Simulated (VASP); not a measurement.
Set up this calculation in VASP 6.6.1, as the native input.

```
Task                   : single point
Functional             : LDA
Potentials or basis    : VASP PAW LDA potentials, release 64 (Zn, Bi_d)
Cutoff                 : 500 eV
k mesh                 : 7 × 7 × 7
Occupations            : fermi-dirac, width 0.05 eV
Spin                   : no spin polarisation
Dipole correction      : no
Further INCAR settings : ALGO = Normal; EDIFF = 1e-06; NBANDS = 20
```

The structure of ZnBi lies in POSCAR:

```
ZnBi
1.0
    0.0000000000      2.6136978544      2.6136978544
    2.6136978544      0.0000000000      2.6136978544
    2.6136978544      2.6136978544      0.0000000000
Zn Bi
1 1
Direct
    0.0000000000      0.0000000000      0.0000000000
    0.5000000000      0.5000000000      0.5000000000
```

The input as run:

INCAR

```
SYSTEM = ZnBi
  PREC = Accurate
  ENCUT = 500
  EDIFF = 1E-6
  ISMEAR = -1
  SIGMA = 0.05
  LREAL = .FALSE.
  LASPH = .TRUE.
  NELM = 120
  ALGO = Normal
  ISIF = 2
  LWAVE = .FALSE.
  LCHARG = .FALSE.
  GGA = CA
  NBANDS = 20
  GGA_COMPAT = .FALSE.
```

KPOINTS

```
Automatic mesh
0
G
  7 7 7
  0 0 0
```

Potentials or basis: VASP PAW LDA potentials, release 64 (Zn, Bi_d).

Run with:

```bash
$ cat potpaw_LDA.64/Zn/POTCAR potpaw_LDA.64/Bi_d/POTCAR > POTCAR
$ mpirun -np 1 vasp_std > vasp.out
```

It gave:

| Property | Result |
| --- | --- |
| Pressure | 30.6 GPa |
| Band gap on the k mesh | zero (an odd number of electrons rules out a gap without spin polarisation) |

Caveat: the cell stands under pressure; spin-orbit coupling is left out, which moves the levels of the heavy elements.

Wall time 15 s on 1 thread of Intel(R) Xeon(R) Processor (Emerald Rapids), on a shared host, peak memory 0.15 GiB.
